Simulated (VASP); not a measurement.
# InGa3As4 (P-43m) in VASP: notebook, part 3 of 3

VASP 6.6.1.

## Step 6: Relaxation of cell and atoms, PBE

This run uses another cell than the first one, of 21.98 Å³/atom.

The input, INCAR:

```
SYSTEM = InGa3As4
PREC     = Accurate       ! precision mode
ENCUT    = 600            ! plane-wave cutoff, eV
EDIFF    = 1E-6           ! SCF threshold, eV
ISMEAR   = -1             ! smearing method
SIGMA    = 0.02           ! smearing width, eV
LREAL    = .FALSE.        ! projectors in reciprocal space
LASPH    = .TRUE.         ! aspherical terms in the spheres
NELM     = 60             ! most SCF steps
ALGO     = Normal         ! electronic algorithm
ISIF     = 3              ! what is computed and relaxed
LWAVE    = .FALSE.        ! write WAVECAR
LCHARG   = .FALSE.        ! write CHGCAR
GGA      = PE             ! functional
IBRION   = 2              ! ionic algorithm
NSW      = 80             ! ionic steps
EDIFFG   = -0.005         ! ionic threshold
```

The input, KPOINTS:

```
Automatic mesh
0
G
  4 4 4
  0 0 0
```

The input, POSCAR:

```
InGa3As4
1.0
    5.6026647472      0.0000000000      0.0000000000
    0.0000000000      5.6026647472      0.0000000000
    0.0000000000      0.0000000000      5.6026647472
Ga As In
3 4 1
Direct
    0.5000000000      0.0000000000      0.0000000000
    0.0000000000      0.5000000000      0.0000000000
    0.0000000000      0.0000000000      0.5000000000
    0.7500000000      0.2500000000      0.2500000000
    0.2500000000      0.7500000000      0.2500000000
    0.2500000000      0.2500000000      0.7500000000
    0.7500000000      0.7500000000      0.7500000000
    0.5000000000      0.5000000000      0.5000000000
```

Potentials or basis: VASP PAW PBE potentials, release 64 (Ga_d, As, In_d).

Command:

```console
cat potpaw_PBE.64/Ga_d/POTCAR potpaw_PBE.64/As/POTCAR potpaw_PBE.64/In_d/POTCAR > POTCAR
mpirun -np 1 vasp_std > vasp.out
```

OUTCAR:

```text
SYSTEM = InGa3As4
   PREC = Accurate
   ENCUT = 600
   EDIFF = 1E-6
   ISMEAR = -1
   LREAL = .FALSE.
   LASPH = .TRUE.
   NELM = 60
   ISIF = 3
   GGA = PE
   IBRION = 2
   NSW = 80
   EDIFFG = -0.005

 ion  position               nearest neighbor table
   1  0.500  0.000  0.000-   4 2.43   5 2.43   6 2.43   7 2.43
   2  0.000  0.500  0.000-   4 2.43   5 2.43   6 2.43   7 2.43
   3  0.000  0.000  0.500-   4 2.43   5 2.43   6 2.43   7 2.43
   4  0.750  0.250  0.250-   1 2.43   2 2.43   3 2.43   8 2.43
   5  0.250  0.750  0.250-   1 2.43   2 2.43   3 2.43   8 2.43
   6  0.250  0.250  0.750-   1 2.43   2 2.43   3 2.43   8 2.43
   7  0.750  0.750  0.750-   1 2.43   2 2.43   3 2.43   8 2.43
   8  0.500  0.500  0.500-   4 2.43   5 2.43   6 2.43   7 2.43

  LATTYP: Found a simple cubic cell.
 ALAT       =     5.6026647472

  Lattice vectors:

 A1 = (   5.6026647472,   0.0000000000,   0.0000000000)
 A2 = (   0.0000000000,   5.6026647472,   0.0000000000)
 A3 = (   0.0000000000,   0.0000000000,   5.6026647472)

[... 178 lines left out ...]
 fundamental gap:      0.7522486024
 Fermi energy:         5.3300095384

 k-point     1 :       0.0000    0.0000    0.0000
  band No.  band energies     occupation
      1     -10.1560      2.00000
      2     -10.1560      2.00000
      3     -10.1560      2.00000
      4      -9.9946      2.00000
      5      -9.9946      2.00000
      6      -9.9946      2.00000
[... 784 lines left out ...]
--------------------------------------- Ionic step        9  -------------------------------------------

 number of electron      71.9999950 magnetization

 Free energy of the ion-electron system (eV)
  ---------------------------------------------------
  ext. energy  EPLUGINS =         0.00000000
  ---------------------------------------------------
  free energy    TOTEN  =       -32.38444806 eV

  energy without entropy =      -32.38325356  energy(sigma->0) =      -32.38385081

 E-fermi :   3.5927     XC(G=0):  -9.2029

 val. band max:        3.5788074540   @ k =   0.0000   0.0000   0.0000
 cond. band min:       4.2634232442   @ k =   0.5000   0.5000   0.5000
 fundamental gap:      0.6846157902
 Fermi energy:         3.5926750691

 k-point     1 :       0.0000    0.0000    0.0000
  band No.  band energies     occupation
      1     -11.2190      2.00000
      2     -11.2190      2.00000
      3     -11.2190      2.00000
      4     -11.1464      2.00000
      5     -11.1464      2.00000
      6     -11.1464      2.00000
[... 484 lines left out ...]
  FREE ENERGIE OF THE ION-ELECTRON SYSTEM (eV)
  ---------------------------------------------------
  free  energy   TOTEN  =       -32.3844480557 eV

  energy  without entropy=      -32.3832535619  energy(sigma->0) =      -32.38385081

 reached required accuracy - stopping structural energy minimisation
```

OSZICAR:

```text
N       E                     dE             d eps       ncg     rms          rms(c)
DAV:   1     0.706847801779E+03    0.70685E+03   -0.35746E+04   879   0.255E+03
DAV:   2     0.912098525609E+02   -0.61564E+03   -0.60258E+03   876   0.632E+02
DAV:   3    -0.246495850354E+02   -0.11586E+03   -0.11305E+03   987   0.211E+02
[... 83 lines left out ...]
DAV:   2    -0.323844683045E+02    0.65096E-04   -0.16932E-04  1112   0.172E-01    0.246E-02
DAV:   3    -0.323844509642E+02    0.17340E-04   -0.36434E-05  1146   0.698E-02    0.784E-03
DAV:   4    -0.323844491643E+02    0.17999E-05   -0.42066E-06   642   0.190E-02    0.458E-03
DAV:   5    -0.323844481278E+02    0.10365E-05   -0.41188E-07   478   0.613E-03    0.937E-04
DAV:   6    -0.323844480557E+02    0.72167E-07   -0.16825E-07   469   0.475E-03
   9 F= -.32384448E+02 E0= -.32383851E+02  d E =-.451578E-03
```

Wall time 9 min (1 thread of AMD EPYC 7R13 (Zen 3), shared host); peak memory 0.36 GiB.

What came out:

| Quantity | Value |
| --- | --- |
| Free energy | -32.3844 eV |
| Relaxed volume | 25.23 Å³/atom |
| Relaxed cell | a = 5.866 Å, b = 5.866 Å, c = 5.866 Å, α = 90.00°, β = 90.00°, γ = 90.00° |
| Space group after relaxing (to 0.1 Å) | P-43m (No. 215) |
| Energy gained by relaxing | 135.1 meV/atom |
| Ionic steps | 9 |
| Pressure after relaxing | 0.0 GPa |
| Band gap on the k mesh | zero (filled and empty bands touch) |

The path:
| step | energy change (eV) | largest force (eV/Å) | pressure (GPa) | volume (Å³) |
| --- | --- | --- | --- | --- |
| 1 | 0.0000 | 1.7770 | 11.48 | 175.87 |
| 2 | -0.8572 | 0.0194 | -3.83 | 219.08 |
| 3 | -1.0540 | 0.3765 | -0.45 | 203.78 |
| 4 | -1.0759 | 0.1710 | -0.09 | 202.25 |
| 5 | -1.0804 | 0.0084 | 0.21 | 201.03 |
| 6 | -1.0805 | 0.0244 | 0.19 | 201.15 |
| 7 | -1.0809 | 0.0075 | -0.06 | 201.98 |
| 8 | -1.0809 | 0.0000 | 0.04 | 201.78 |
| 9 | -1.0809 | 0.0028 | -0.02 | 201.86 |

Final structure:
```xyz
8
Lattice="5.8661 0.0000 0.0000 0.0000 5.8661 0.0000 0.0000 0.0000 5.8661" Properties=species:S:1:pos:R:3 pbc="T T T"
Ga    2.9331    0.0000    0.0000
Ga    0.0000    2.9331    0.0000
Ga    0.0000    0.0000    2.9331
As    4.4539    1.4122    1.4122
As    1.4122    4.4539    1.4122
As    1.4122    1.4122    4.4539
As    4.4539    4.4539    4.4539
In    2.9331    2.9331    2.9331
```

Levels at points of the mesh, in eV from the Fermi level:
| k point | band 32 | band 33 | band 34 | band 35 | band 36 | band 37 | band 38 | band 39 | band 40 | band 41 |
| --- | --- | --- | --- | --- | --- | --- | --- | --- | --- | --- |
| (0.00, 0.00, 0.00) | -2.35 | -2.35 | -0.18 | -0.01 | -0.01 | -0.01 | 1.58 | 1.58 | 1.58 | 1.63 |
| (0.50, 0.00, 0.00) | -3.00 | -1.65 | -1.65 | -1.31 | -1.31 | 1.98 | 2.07 | 2.85 | 3.10 | 4.19 |
| (0.50, 0.50, 0.00) | -2.93 | -1.39 | -1.10 | -0.94 | -0.94 | 2.26 | 2.26 | 2.77 | 2.79 | 4.88 |
| (0.50, 0.50, 0.50) | -1.11 | -1.11 | -0.79 | -0.79 | -0.79 | 0.67 | 0.67 | 0.67 | 1.20 | 4.38 |

Caveat: semilocal functionals underestimate gaps, so a narrow gap can read as zero; spin-orbit coupling is left out, which moves the levels of the heavy elements.

## Step 7: Relaxation of cell and atoms, r2SCAN

This run uses another cell than the first one, of 25.16 Å³/atom.

The input, POSCAR:

```
InGa3As4
1.0
    5.8604805391      0.0000000000      0.0000000000
    0.0000000000      5.8604805391      0.0000000000
    0.0000000000      0.0000000000      5.8604805391
Ga As In
3 4 1
Direct
    0.5000000000      0.0000000000      0.0000000000
    0.0000000000      0.5000000000      0.0000000000
    0.0000000000      0.0000000000      0.5000000000
    0.7592929065      0.2407070935      0.2407070935
    0.2407070935      0.7592929065      0.2407070935
    0.2407070935      0.2407070935      0.7592929065
    0.7592929065      0.7592929065      0.7592929065
    0.5000000000      0.5000000000      0.5000000000
```

The input, INCAR.step1:

```
SYSTEM = InGa3As4
ALGO = Normal
EDIFF = 1E-5
EDIFFG = -0.005
ENCUT = 550
GGA = PE
GGA_COMPAT = .False.
IBRION = 2
ISIF = 3
ISMEAR = -1
LASPH = .True.
LCHARG = .False.
LREAL = .False.
LWAVE = .True.
NELM = 120
NELMIN = 4
NSW = 100
PREC = Accurate
SIGMA = 0.02
```

The input, INCAR.step2:

```
SYSTEM = InGa3As4
ALGO = Normal
EDIFF = 1E-7
EDIFFG = -0.005
ENCUT = 550
GGA_COMPAT = .False.
IBRION = 2
ISIF = 3
ISMEAR = -1
ISTART = 1
LASPH = .True.
LCHARG = .False.
LMIXTAU = .True.
LREAL = .False.
LWAVE = .False.
METAGGA = R2SCAN
NELM = 120
NELMIN = 4
NSW = 80
PREC = Accurate
SIGMA = 0.02
```

The input, KPOINTS:

```
k-points
0
Gamma
  4 4 4
  0 0 0
```

Command:

```console
cat potpaw_PBE.64/Ga_d/POTCAR potpaw_PBE.64/As/POTCAR potpaw_PBE.64/In_d/POTCAR > POTCAR
cp INCAR.step1 INCAR
mpirun -np 1 vasp_std > vasp.out
cp INCAR.step2 INCAR
mpirun -np 1 vasp_std > vasp.out
```

It took 15 min on 1 thread of Intel Xeon 6975P-C (Granite Rapids), shared host; peak memory 0.42 GiB.

The run converged. Its results:

* Free energy: -119.0506 eV
* Relaxed volume: 24.15 Å³/atom
* Relaxed cell: a = 5.781 Å, b = 5.781 Å, c = 5.781 Å, α = 90.00°, β = 90.00°, γ = 90.00°
* Space group after relaxing (to 0.1 Å): P-43m (No. 215)
* Energy gained by relaxing: 8.6 meV/atom
* Ionic steps: 6
* Pressure after relaxing: 0.0 GPa
* Largest force after relaxing: 0.005 eV/Å
* Band gap on the k mesh: 0.54 eV

Forces on the atoms (eV/Å):
```
Ga   0.000  0.000  0.000
Ga   0.000  0.000  0.000
Ga   0.000  0.000  0.000
As   0.003 -0.003 -0.003
As  -0.003  0.003 -0.003
As  -0.003 -0.003  0.003
As   0.003  0.003  0.003
In   0.000  0.000  0.000
```

Step by step:
| step | energy change (eV) | largest force (eV/Å) | pressure (GPa) | volume (Å³) |
| --- | --- | --- | --- | --- |
| 1 | 0.0000 | 0.0093 | -2.55 | 201.28 |
| 2 | -0.0563 | 0.0537 | 1.22 | 189.83 |
| 3 | -0.0683 | 0.0342 | 0.02 | 193.07 |
| 4 | -0.0683 | 0.0333 | -0.03 | 193.23 |
| 5 | -0.0685 | 0.0127 | -0.03 | 193.21 |
| 6 | -0.0685 | 0.0046 | -0.03 | 193.21 |

Final structure:
```yaml
crystal:
  lattice:
    - [5.78106, 0.00000, 0.00000]
    - [0.00000, 5.78106, 0.00000]
    - [0.00000, 0.00000, 5.78106]
  atoms:
    - { symbol: Ga, position: [0.50000, 0.00000, 0.00000] }
    - { symbol: Ga, position: [0.00000, 0.50000, 0.00000] }
    - { symbol: Ga, position: [0.00000, 0.00000, 0.50000] }
    - { symbol: As, position: [0.75947, 0.24053, 0.24053] }
    - { symbol: As, position: [0.24053, 0.75947, 0.24053] }
    - { symbol: As, position: [0.24053, 0.24053, 0.75947] }
    - { symbol: As, position: [0.75947, 0.75947, 0.75947] }
    - { symbol: In, position: [0.50000, 0.50000, 0.50000] }
```

Levels at points of the mesh, in eV from the valence-band top:
| k point | band 32 | band 33 | band 34 | band 35 | band 36 | band 37 | band 38 | band 39 | band 40 | band 41 |
| --- | --- | --- | --- | --- | --- | --- | --- | --- | --- | --- |
| (0.00, 0.00, 0.00) | -2.57 | -2.57 | 0.00 | 0.00 | 0.00 | 0.54 | 1.81 | 1.81 | 1.81 | 1.98 |
| (0.50, 0.00, 0.00) | -3.27 | -1.81 | -1.81 | -1.43 | -1.43 | 2.29 | 2.33 | 3.32 | 3.64 | 4.79 |
| (0.50, 0.50, 0.00) | -3.18 | -1.52 | -1.19 | -1.01 | -1.01 | 2.71 | 2.71 | 3.27 | 3.31 | 5.39 |
| (0.50, 0.50, 0.50) | -1.22 | -1.22 | -0.85 | -0.85 | -0.85 | 1.12 | 1.12 | 1.12 | 1.74 | 4.75 |

Caveat: the PAW data sets were made with another functional, which shifts forces and pressure a little; spin-orbit coupling is left out, which moves the levels of the heavy elements.

## Step 8: The runs side by side

```csv
task,level,cell,cutoff (eV),gap on the mesh (eV),pressure (GPa),relaxed volume (Å³/atom)
single point,PBE,"a = 5.779 Å, 8 atoms, atomic positions A",520,0.11,2.7,-
single point,PBE,"a = 5.860 Å, 8 atoms, atomic positions A",520,none,0.2,-
single point,r2SCAN,"a = 5.779 Å, 8 atoms, atomic positions A",520,0.54,0.0,-
relaxation of cell and atoms,PBE,"relaxed from a = 5.603 Å, 8 atoms, atomic positions B",600,none,0.0,25.23
relaxation of cell and atoms,r2SCAN,"relaxed from a = 5.860 Å, 8 atoms, atomic positions A",550,0.54,0.0,24.15
```

Alike in all rows: potentials or basis VASP PAW PBE potentials, release 64 (Ga_d, As, In_d); no spin polarisation; k mesh 4 × 4 × 4; smearing fermi-dirac 0.02 eV.

Caveats: spin-orbit coupling is left out, which moves the levels of the heavy elements; semilocal functionals underestimate gaps, so a narrow gap can read as zero (at least some runs); the PAW data sets were made with another functional, which shifts forces and pressure a little (at least some runs).

Absolute energies hang on the potentials; compare differences alone.
